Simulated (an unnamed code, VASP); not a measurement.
## SiGe5C6 in VASP and in the unnamed code

```
CELL_PARAMETERS angstrom
3.22315 0.00000 0.00000
-1.61157 2.79133 0.00000
0.00000 0.00000 15.91316
ATOMIC_POSITIONS crystal
Si 0.66667 0.33333 0.50242
Ge 0.33333 0.66667 0.00149
Ge 0.33333 0.66667 0.33825
Ge 0.33333 0.66667 0.66507
Ge 0.66667 0.33333 0.16980
Ge 0.66667 0.33333 0.83324
C 0.33333 0.66667 0.12737
C 0.33333 0.66667 0.46504
C 0.33333 0.66667 0.79078
C 0.66667 0.33333 0.29563
C 0.66667 0.33333 0.62187
C 0.66667 0.33333 0.95905
```

Alike in both runs: functional PBE; k mesh 6 × 6 × 1; occupations gaussian, width 0.1 eV; no spin polarisation.

The unnamed code relaxed the structure, and its values are those at the end. VASP's run is a single point on that final structure, the one shown.

|  | VASP | unnamed code |
| --- | --- | --- |
| version | VASP 6.6.1 | unnamed code |
| potentials or method | VASP PAW PBE potentials, release 64 (Si, Ge_d, C) | scalar-relativistic, plane waves, PAW |
| plane-wave cutoff (eV) | 600 | 420 |
| valence electrons in the cell | 98 | 98 |

VASP gave:

| Property | Result |
| --- | --- |
| gap on the k mesh at the Fermi level (eV) | 2.13 |
| least direct gap on the mesh (eV) | 3.00 |
| pressure (GPa) | -0.5 |
| rms of the force components (eV/Å) | 0.005 |

Problem. Estimate the unnamed code's values.

Solution. gap on the k mesh at the Fermi level (eV): 2.14; least direct gap on the mesh (eV): 2.99; pressure (GPa): -0.2; rms of the force components (eV/Å): 0.003.

How long it took:

|  | VASP | unnamed code |
| --- | --- | --- |
| wall time | not given | 52 s |
| run on | 1 core | 1 thread |
| processor | virtual AMD Turin | Arm Neoverse V1 |
| launch command | `mpirun -np 1 vasp_std > vasp.out` | `dft run input.yaml --threads 1 --pin off --max-ram 2560MiB --backend cpu --events-out ev --progress --plain --runs-dir out` |

Each time is that of a single run on a host shared with other jobs, which can slow it. The unnamed code's time covers its whole relaxation, of 6 steps. The unnamed code was a development build.
